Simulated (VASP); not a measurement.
Wanted: the native input for a VASP 6.6.1 run.

| Item | Value |
| --- | --- |
| Task | single point |
| Functional | PBE |
| Potentials or basis | VASP PAW PBE potentials, release 64 (Fe, O) |
| Cutoff | 520 eV |
| k mesh | 11 × 11 × 11 |
| Occupations | fermi-dirac, width 0.0612256 eV |
| Spin | no spin polarisation |
| Dipole correction | no |
| Further INCAR settings | ALGO = Normal; EDIFF = 1e-07; NBANDS = 59 |

The structure of Fe2O5 (cubic X2O5 type) lies in POSCAR:

```
Fe2O5
1.0
    4.7775150527      0.0000000000      0.0000000000
    0.0000000000      4.7775150527      0.0000000000
    0.0000000000      0.0000000000      4.7775150527
Fe O
4 10
Direct
    0.0000000000      0.0000000000      0.0000000000
    0.5000000000      0.5000000000      0.0000000000
    0.5000000000      0.0000000000      0.5000000000
    0.0000000000      0.5000000000      0.5000000000
    0.5000000000      0.0000000000      0.0000000000
    0.0000000000      0.5000000000      0.0000000000
    0.0000000000      0.0000000000      0.5000000000
    0.5000000000      0.5000000000      0.5000000000
    0.7500000000      0.7500000000      0.2500000000
    0.7500000000      0.2500000000      0.7500000000
    0.2500000000      0.7500000000      0.7500000000
    0.7500000000      0.2500000000      0.2500000000
    0.2500000000      0.7500000000      0.2500000000
    0.2500000000      0.2500000000      0.7500000000
```

These files were run (other wordings do the same):

INCAR

```
SYSTEM = Fe2O5
ALGO     = Normal         ! electronic algorithm
EDIFF    = 1E-7           ! SCF threshold, eV
ENCUT    = 520            ! plane-wave cutoff, eV
GGA      = PE             ! functional
ISIF     = 2              ! what is computed and relaxed
ISMEAR   = -1             ! smearing method
LASPH    = .True.         ! aspherical terms in the spheres
LCHARG   = .False.        ! write CHGCAR
LREAL    = .False.        ! projectors in reciprocal space
LWAVE    = .False.        ! write WAVECAR
NBANDS   = 59             ! bands
NELM     = 80             ! most SCF steps
PREC     = Accurate       ! precision mode
SIGMA    = 0.06122561905347299 ! smearing width, eV
```

KPOINTS

```
k-points
0
Gamma
  11 11 11
  0 0 0
```

Potentials or basis: VASP PAW PBE potentials, release 64 (Fe, O).

Command:

```console
$ cat potpaw_PBE.64/Fe/POTCAR potpaw_PBE.64/O/POTCAR > POTCAR
$ mpirun -np 1 vasp_std > vasp.out
```

Results of the run:

```
Pressure               : 15.5 GPa
Band gap on the k mesh : zero (bands 46 and 47 overlap by 0.80 eV)
```

Caveat: the cell stands under pressure; the run has no spin polarisation; semilocal functionals often make such compounds metallic where correlation or magnetic order opens a gap, which also shifts bond lengths.

Run time: 10 min on 1 thread of Intel(R) Xeon(R) Platinum 8488C (Sapphire Rapids), on a shared host, peak memory 0.37 GiB.
